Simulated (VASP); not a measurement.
# MgS (Imm2) in VASP: single point with PBEsol

Aim: the single point of MgS with PBEsol.

Everything below comes from runs of VASP 6.6.1. Logs are shortened: lines on timing, memory, paths and dates and some standing lists are left out, and cuts for length are marked.

## Step 1: The cell of the first run

The structure is orthorhombic, space group Imm2 (No. 44). The conventional cell has a = 3.933 Å, b = 4.077 Å, c = 5.765 Å, α = 90.00°, β = 90.00°, γ = 90.00°. Within 3.2 Å of Mg (site symmetry mm2) lie 4 S at 2.44 to 2.50 Å. S (site symmetry mm2) has 4 Mg at 2.44 to 2.50 Å within 3.2 Å.

## Step 2: Single point, PBEsol

The input, INCAR:

```
SYSTEM = MgS
ALGO     = Normal         ! electronic algorithm
EDIFF    = 1E-6           ! SCF threshold, eV
ENCUT    = 600            ! plane-wave cutoff, eV
GGA      = PS             ! functional
GGA_COMPAT= .False.      
ISIF     = 2              ! what is computed and relaxed
ISMEAR   = 0              ! smearing method
LASPH    = .True.         ! aspherical terms in the spheres
LCHARG   = .False.        ! write CHGCAR
LREAL    = .False.        ! projectors in reciprocal space
LWAVE    = .False.        ! write WAVECAR
NBANDS   = 16             ! bands
NELM     = 120            ! most SCF steps
PREC     = Accurate       ! precision mode
SIGMA    = 0.02           ! smearing width, eV
```

The input, KPOINTS:

```
k-points
0
Gamma
  6 4 6
  0 0 0
```

The input, POSCAR:

```
MgS
1.0
    4.0766320451      0.0000000000      0.0000000000
    0.0000000000      5.7652283840      0.0000000000
    0.0000000000      0.0000000000      3.9330820451
Mg S
2 2
Direct
    0.0000000000      0.0000000000      0.0000000000
    0.5000000000      0.5000000000      0.4999970000
    0.5000000000      0.2500000000      0.0000000000
    0.0000000000      0.7500000000      0.4999970000
```

Potentials or basis: VASP PAW PBE potentials, release 64 (Mg, S).

Launch:

```console
cat potpaw_PBE.64/Mg/POTCAR potpaw_PBE.64/S/POTCAR > POTCAR
mpirun -np 1 vasp_std > vasp.out
```

OUTCAR:

```text
SYSTEM = MgS
   EDIFF = 1E-6
   ENCUT = 600
   GGA = PS
   ISIF = 2
   ISMEAR = 0
   LASPH = .True.
   LREAL = .False.
   NELM = 120
   PREC = Accurate

 ion  position               nearest neighbor table
   1  0.000  0.000  0.000-   4 2.44   4 2.44   3 2.50   3 2.50
   2  0.500  0.500  0.500-   3 2.44   3 2.44   4 2.50   4 2.50
   3  0.500  0.250  0.000-   2 2.44   2 2.44   1 2.50   1 2.50
   4  0.000  0.750  0.500-   1 2.44   1 2.44   2 2.50   2 2.50

  LATTYP: Found a simple orthorhombic cell.
 ALAT       =     3.9330820451
 B/A-ratio  =     1.0364980945
 C/A-ratio  =     1.4658296771

  Lattice vectors:

 A1 = (   0.0000000000,   0.0000000000,   3.9330820451)
 A2 = (   4.0766320451,   0.0000000000,   0.0000000000)
 A3 = (   0.0000000000,   5.7652283840,   0.0000000000)

Analysis of symmetry for initial positions (statically):
=====================================================================
 Subroutine PRICEL returns following result:

  LATTYP: Found a body centered orthorhombic cell.
 ALAT       =     3.9330820451
 B/A-ratio  =     1.0364980945
 C/A-ratio  =     1.4658296771

  Lattice vectors:

 A1 = (  -2.0383160226,  -2.8826141920,  -1.9665292233)
 A2 = (   2.0383160226,  -2.8826141920,   1.9665292233)
 A3 = (  -2.0383160226,   2.8826141920,   1.9665528218)

   2 primitive cells build up your supercell.

 Routine SETGRP: Setting up the symmetry group for a
 simple orthorhombic supercell.

 Subroutine GETGRP returns: Found  4 space group operations
 (whereof  4 operations were pure point group operations)
 out of a pool of  8 trial point group operations.

The static configuration has the point symmetry C_2v.

Analysis of symmetry for dynamics (positions and initial velocities):
=====================================================================
 Subroutine PRICEL returns following result:

  LATTYP: Found a body centered orthorhombic cell.
 ALAT       =     3.9330820451
 B/A-ratio  =     1.0364980945
 C/A-ratio  =     1.4658296771

  Lattice vectors:

 A1 = (  -2.0383160226,  -2.8826141920,  -1.9665292233)
 A2 = (   2.0383160226,  -2.8826141920,   1.9665292233)
 A3 = (  -2.0383160226,   2.8826141920,   1.9665528218)

   2 primitive cells build up your supercell.

 Routine SETGRP: Setting up the symmetry group for a
 simple orthorhombic supercell.

 Subroutine GETGRP returns: Found  4 space group operations
 (whereof  4 operations were pure point group operations)
 out of a pool of  8 trial point group operations.

The dynamic configuration has the point symmetry C_2v.

 Subroutine INISYM returns: Found  4 space group operations
 (whereof  4 operations are pure point group operations),
 and found     2 'primitive' translations

----------------------------------------------------------------------------------------

                                     Primitive cell

  volume of cell :      46.2191

  direct lattice vectors                    reciprocal lattice vectors
    -2.038316023 -2.882614192 -1.966529223    -0.245300530 -0.173453666  0.000000000
     2.038316023 -2.882614192  1.966529223     0.000001472 -0.173453666  0.254253532
    -2.038316023  2.882614192  1.966552822    -0.245299058  0.000000000  0.254253532

  length of vectors
     4.041216893  4.041216893  4.041228376     0.300430565  0.307784068  0.353293767

  position of ions in fractional coordinates (direct lattice)
     0.000000000  0.000000000  0.000000000
     0.250000000  0.749997000  0.499997000

  ion indices of the primitive-cell ions
   primitive index   ion index
                 1           1
                 2           4

----------------------------------------------------------------------------------------

 KPOINTS: k-points

Automatic generation of k-mesh.
 Grid dimensions read from file:
 generate k-points for:    6    4    6

 Generating k-lattice:

  Cartesian coordinates                     Fractional coordinates (reciprocal lattice)
     0.040883422  0.000000000  0.000000000     0.166666667  0.000000000  0.000000000
     0.000000000  0.043363417  0.000000000     0.000000000  0.250000000  0.000000000
     0.000000000  0.000000000  0.042375589     0.000000000  0.000000000  0.166666667

  Length of vectors
     0.040883422  0.043363417  0.042375589

  Shift w.r.t. Gamma in fractional coordinates (k-lattice)
     0.000000000  0.000000000  0.000000000

 Subroutine IBZKPT returns following result:
 ===========================================

 Found     48 irreducible k-points:

 Following reciprocal coordinates:
            Coordinates               Weight
  0.000000  0.000000  0.000000      1.000000
  0.166667  0.000000  0.000000      2.000000
  0.333333  0.000000  0.000000      2.000000
  0.500000  0.000000  0.000000      1.000000
  0.000000  0.250000  0.000000      2.000000
  0.166667  0.250000  0.000000      4.000000
[... 16 lines left out ...]
  0.333333  0.500000  0.166667      4.000000
  0.500000  0.500000  0.166667      2.000000
 [... further k-points ...]
   k-points           NKPTS =     48   k-points in BZ     NKDIM =     48   number of bands    NBANDS=     16
   number of dos      NEDOS =    301   number of ions     NIONS =      4
   total plane-waves  NPLWV =  55296
   dimension x,y,z NGX =    36 NGY =   48 NGZ =   32
   dimension x,y,z NGXF=    72 NGYF=   96 NGZF=   64
   ions per type =               2   2
   NGX,Y,Z   is equivalent  to a cutoff of  14.68, 13.84, 13.53 a.u.
   NGXF,Y,Z  is equivalent  to a cutoff of  29.36, 27.68, 27.05 a.u.
 SYSTEM =  MgS
   PREC   = accura    normal or accurate (medium, high low for compatibility)
   ISTART =      0    job   : 0-new  1-cont  2-samecut
   ICHARG =      2    charge: 1-file 2-atom 10-const
   ISPIN  =      1    spin polarized calculation?
   LNONCOLLINEAR =      F non collinear calculations
   LSORBIT =      F    spin-orbit coupling
   LASPH  =      T    aspherical Exc in radial PAW
   ENCUT  =  600.0 eV  44.10 Ry    6.64 a.u.   8.14 11.51  7.86*2*pi/ulx,y,z
   NELM   =    120;   NELMIN=  2; NELMDL= -5     # of ELM steps
   EDIFF  = 0.1E-05   stopping-criterion for ELM
   LREAL  =      F    real-space projection
   EDIFFG = 0.1E-04   stopping-criterion for IOM
   NSW    =      0    number of steps for IOM
   IBRION =     -1    ionic relax: 0-MD 1-quasi-New 2-CG
   NFREE  =      0    steps in history (QN), initial steepest desc. (CG)
   ISIF   =      2    stress and relaxation
   ISYM   =      2    0-nonsym 1-usesym 2-fastsym
   POTIM  = 0.5000    time-step for ionic-motion
   TEBEG  =    0.0;   TEEND  =   0.0 temperature during run
   PSTRESS=    0.0 pullay stress
   NELECT =      16.0000    total number of electrons
   NUPDOWN=      -1.0000    fix difference up-down
   EMIN   =  10.00;   EMAX   =-10.00  energy-range for DOS
   EFERMI =   0.00;   METHOD = LEGACY
   ISMEAR =     0;   SIGMA  =   0.02  broadening in eV -4-tet -1-fermi 0-gaus
   EFERMI_NEDOS =   21; number of points for ismear=-14 and -15
   IALGO  =     38    algorithm
   IMIX   =      4    mixing-type and parameters
     AMIX     =   0.40;   BMIX     =  1.00
     AMIX_MAG =   1.60;   BMIX_MAG =  1.00
  volume/ion in A,a.u.               =      23.11       155.95
  Fermi-wavevector in a.u.,A,eV,Ry     =   0.912356  1.724103 11.325408  0.832394
  Thomas-Fermi vector in A             =   2.036743
   LORBIT       =      0    0 simple, 1 ext, 2 COOP (PROOUT), +10 PAW based schemes
   GGA     = PS    functional components
   LHFCALC =     F    Hartree Fock is set to
   AEXX    =    0.0000 exact exchange contribution
   IVDW    =     0    specifies the selected vdW correction
   LEPSILON=     F    determine dielectric tensor
   LRPA    =     F    only Hartree local field effects (RPA)
 non-spin polarized calculation
 Gauss-broadening in eV      SIGMA  =   0.02
  energy-cutoff  :      600.00
  volume of cell :       92.44
 maximum number of plane-waves:      3108
 NGX is ok and might be reduce to    36

 number of electron      15.9999999 magnetization

 Free energy of the ion-electron system (eV)
  ---------------------------------------------------
  ext. energy  EPLUGINS =         0.00000000
  ---------------------------------------------------
  free energy    TOTEN  =       -17.80641182 eV

  energy without entropy =      -17.80641182  energy(sigma->0) =      -17.80641182

 E-fermi :   1.1110     XC(G=0):  -8.5059

 val. band max:        0.9676380225   @ k =   0.0000   0.0000   0.0000
 cond. band min:       4.0834122065   @ k =   0.0000   0.0000   0.0000
 fundamental gap:      3.1157741840
 Fermi energy:         1.1110278683

 k-point     1 :       0.0000    0.0000    0.0000
  band No.  band energies     occupation
      1     -10.3207      2.00000
      2      -9.4606      2.00000
      3      -1.9668      2.00000
      4      -0.1974      2.00000
      5       0.0393      2.00000
      6       0.8485      2.00000
[... 8 lines left out ...]
     15      11.4801      0.00000
     16      11.6000      0.00000

 k-point     2 :       0.1667    0.0000    0.0000
  band No.  band energies     occupation
      1     -10.2245      2.00000
      2      -9.4644      2.00000
      3      -1.8120      2.00000
      4      -0.6618      2.00000
      5       0.1264      2.00000
      6       0.1313      2.00000
[... 8 lines left out ...]
     15      10.7994      0.00000
     16      10.9741      0.00000

 k-point     3 :       0.3333    0.0000    0.0000
  band No.  band energies     occupation
      1      -9.9786      2.00000
      2      -9.5204      2.00000
      3      -1.5374      2.00000
      4      -1.1263      2.00000
      5      -0.9296      2.00000
      6       0.1407      2.00000
[... 8 lines left out ...]
     15       9.5428      0.00000
     16      10.3143      0.00000
[... 362 lines left out ...]
 k-point    23 :       0.3333    0.5000    0.1667
  band No.  band energies     occupation
      1      -9.6828      2.00000
      2      -9.6828      2.00000
      3      -1.7978      2.00000
      4      -1.7978      2.00000
      5      -0.1086      2.00000
      6      -0.1086      2.00000
[... 8 lines left out ...]
     15       9.1490      0.00000
     16       9.1490      0.00000

 k-point    24 :       0.5000    0.5000    0.1667
  band No.  band energies     occupation
      1      -9.6221      2.00000
      2      -9.6221      2.00000
      3      -2.0703      2.00000
      4      -2.0703      2.00000
      5       0.0804      2.00000
      6       0.0804      2.00000
[... 8 lines left out ...]
     15       9.6699      0.00000
     16       9.6699      0.00000

 [... further k-points ...]

------------------------ aborting loop because EDIFF is reached ----------------------------------------

  FORCE on cell =-STRESS in cart. coord.  units (eV):
  Direction    XX          YY          ZZ          XY          YZ          ZX
  --------------------------------------------------------------------------------------
  -------------------------------------------------------------------------------------
  Total       -1.6956179     -0.9280122      0.3208409      0.0000000      0.0000000      0.0000000
  in kB      -29.3891853    -16.0847095      5.5609536      0.0000000      0.0000000      0.0000000
  external PRESSURE =     -13.3043137 kB  Pullay stress =       0.0000000 kB

 VOLUME and BASIS-vectors are now :
 -----------------------------------------------------------------------------
  energy-cutoff  :      600.00
  volume of cell :       92.44
      direct lattice vectors                 reciprocal lattice vectors
     4.076632045  0.000000000  0.000000000     0.245300530  0.000000000  0.000000000
     0.000000000  5.765228384  0.000000000     0.000000000  0.173453666  0.000000000
     0.000000000  0.000000000  3.933082045     0.000000000  0.000000000  0.254253532

 POSITION                                       TOTAL-FORCE (eV/Angst)
 -----------------------------------------------------------------------------------
      0.00000      0.00000      0.00000         0.000000      0.195659     -0.000000
      2.03832      2.88261      1.96653         0.000000      0.195659     -0.000000
      2.03832      1.44131      0.00000        -0.000000     -0.195659     -0.000000
      0.00000      4.32392      1.96653        -0.000000     -0.195659      0.000000
 -----------------------------------------------------------------------------------
    total drift:                                0.000000     -0.001161      0.006624

  FREE ENERGIE OF THE ION-ELECTRON SYSTEM (eV)
  ---------------------------------------------------
  free  energy   TOTEN  =       -17.8064118245 eV

  energy  without entropy=      -17.8064118245  energy(sigma->0) =      -17.80641182
```

It took 84 s on 1 thread of Intel Xeon 8481C, shared host; peak memory 0.27 GiB.

What came out:

```yaml
Free_energy: -17.8064 eV
Pressure: -1.3 GPa
Largest_force: 0.196 eV/Å
Band_gap_on_the_k_mesh: 3.12 eV
```

Forces in eV/Å, atoms in the order of the input:
```
Mg   0.000  0.196  0.000
Mg   0.000  0.196  0.000
S    0.000 -0.196  0.000
S    0.000 -0.196  0.000
```

Caveat: the PAW data sets were made with another functional, which shifts forces and pressure a little.
